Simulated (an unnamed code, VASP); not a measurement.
## Mg2BeS3 in VASP and in the unnamed code

File INCAR:

```
SYSTEM = Mg2BeS3
ALGO = Normal ; EDIFF = 1E-6
ENCUT = 600 ; GGA = PE
GGA_COMPAT = .False. ; ISIF = 2
ISMEAR = 0 ; LASPH = .True.
LCHARG = .False. ; LREAL = .False.
LWAVE = .False. ; NBANDS = 21
NELM = 120 ; PREC = Accurate
SIGMA = 0.1
```

KPOINTS

```
k-points
0
Gamma
  6 6 2
  0 0 0
```

POSCAR

```
Mg2BeS3
1.0
    3.7710593200      0.0000000000      0.0000000000
   -1.8855296600      3.2658331700      0.0000000000
    0.0000000000      0.0000000000      9.3026892500
Mg Be S
2 1 3
Direct
    0.3333333300      0.6666666700      0.6686666600
    0.6666666700      0.3333333300      0.3313333400
    0.0000000000      0.0000000000      0.0000000000
    0.3333333300      0.6666666700      0.1657571800
    0.6666666700      0.3333333300      0.8342428200
    0.0000000000      0.0000000000      0.5000000000
```

Input for the unnamed code:

```yaml
crystal:
  lattice:
    - [3.77105932, 0.0, 0.0]
    - [-1.88552966, 3.26583317, 0.0]
    - [0.0, 0.0, 9.30268925]
  atoms:
    - { symbol: Mg, position: [0.33333333, 0.66666667, 0.66866666] }
    - { symbol: Mg, position: [0.66666667, 0.33333333, 0.33133334] }
    - { symbol: Be, position: [0.0, 0.0, 0.0] }
    - { symbol: S, position: [0.33333333, 0.66666667, 0.16575718] }
    - { symbol: S, position: [0.66666667, 0.33333333, 0.83424282] }
    - { symbol: S, position: [0.0, 0.0, 0.5] }
basis:
  ecutwfc: 420
kpoints:
  mp_grid: { grid: [6, 6, 2] }
hamiltonian:
  xc: pbe
scf:
  occupations: { method: gaussian, width: 0.1 }
  lower_state_search: "off"
output:
  forces: true
  stress: true
  eigenvalues: true
```

Change from the starting cell: species swapped into the InSn2Te3 type (P-3m1, No. 164).

Alike in both runs: task single point; functional PBE; k mesh 6 × 6 × 2; occupations gaussian, width 0.1 eV; no spin polarisation.

|  | VASP | unnamed code |
| --- | --- | --- |
| version | VASP 6.6.1 | unnamed code |
| potentials or method | VASP PAW PBE potentials, release 64 (Mg, Be, S) | scalar-relativistic, plane waves, PAW |
| plane-wave cutoff (eV) | 600 | 420 |
| valence electrons in the cell | 24 | 40 |

```csv
,VASP,unnamed code,unnamed code less VASP
gap on the k mesh at the Fermi level (eV),1.74,1.75,+0.009
least direct gap on the mesh (eV),2.38,2.39,+0.007
pressure (GPa),-9.7,-9.5,+0.17
"traceless stress, the component that is largest in VASP (GPa)",-0.80,-0.81,-0.006
rms of the force components (eV/Å),0.381,0.386,+0.0045
```

Atom by atom the forces differ by 0.005 eV/Å (rms over components). VASP's potentials hold 24 valence electrons a cell and the unnamed code's 40, so a difference there can come from the potentials and not from the codes.

Run times:

- unnamed code: 2.3 s of wall time on 1 thread of an Arm Neoverse V1, started by `dft run input.yaml --threads 1 --pin off --max-ram 2560MiB --backend cpu --events-out ev --progress --plain --runs-dir out`.

Each time is that of a single run on a shared host, so it is rough. A run may also have computed things that aren't shown. The unnamed code was a development build.
